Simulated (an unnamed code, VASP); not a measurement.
# TiO2: VASP beside the unnamed code

```
Ti O
1.0
     4.59675    0.00000    0.00000
     0.00000    4.59675    0.00000
     0.00000    0.00000    2.95367
Ti O
2 4
Direct
  0.00000 0.00000 0.94922
  0.50000 0.50000 0.50000
  0.30461 0.30461 0.00000
  0.19539 0.80461 0.50000
  0.69539 0.69539 0.00000
  0.80461 0.19539 0.50000
```

Alike in both runs: task single point; functional r2SCAN; k mesh 6 × 6 × 10; occupations gaussian, width 0.05 eV; no spin polarisation.

```csv
,VASP,unnamed code
version,VASP 6.6.1,unnamed code
potentials or method,"VASP PAW PBE potentials, release 64 (Ti_sv, O)","scalar-relativistic, plane waves, PAW"
plane-wave cutoff (eV),520,500
valence electrons in the cell,48,48
```

VASP gave:

```
gap on the k mesh at the Fermi level (eV)                     : 2.35
least direct gap on the mesh (eV)                             : 2.44
pressure (GPa)                                                : 3.0
traceless stress, the component that is largest in VASP (GPa) : -1.64
rms of the force components (eV/Å)                            : 0.228
```

Problem. What did the unnamed code give for the same quantities?

Solution. gap on the k mesh at the Fermi level (eV): 2.35; least direct gap on the mesh (eV): 2.43; pressure (GPa): 1.7; traceless stress, the component that is largest in VASP (GPa): -1.56; rms of the force components (eV/Å): 0.176.

VASP's potentials were made for PBE, not for r2SCAN. Atom by atom the forces differ by 0.055 eV/Å (rms over components). The functional is the same, so the differences come from potentials, cutoffs and numerics.

Run times:

|  | VASP | unnamed code |
| --- | --- | --- |
| wall time | not given | 58 s |
| run on | 1 core | 1 thread |
| processor | Intel Xeon 6975P-C (Granite Rapids) | Intel Xeon at 2.5 GHz (Skylake/Cascade Lake) |
| launch command | `mpirun -np 1 vasp_std > vasp.out` | `dft run input.yaml --threads 1 --pin off --max-ram 2560MiB --backend cpu --events-out ev --progress --plain --runs-dir out` |

Each time is that of a single run on a shared host, so it is rough. A time includes anything else that the run computed. The unnamed code was a development build. These times show the scale of the cost.
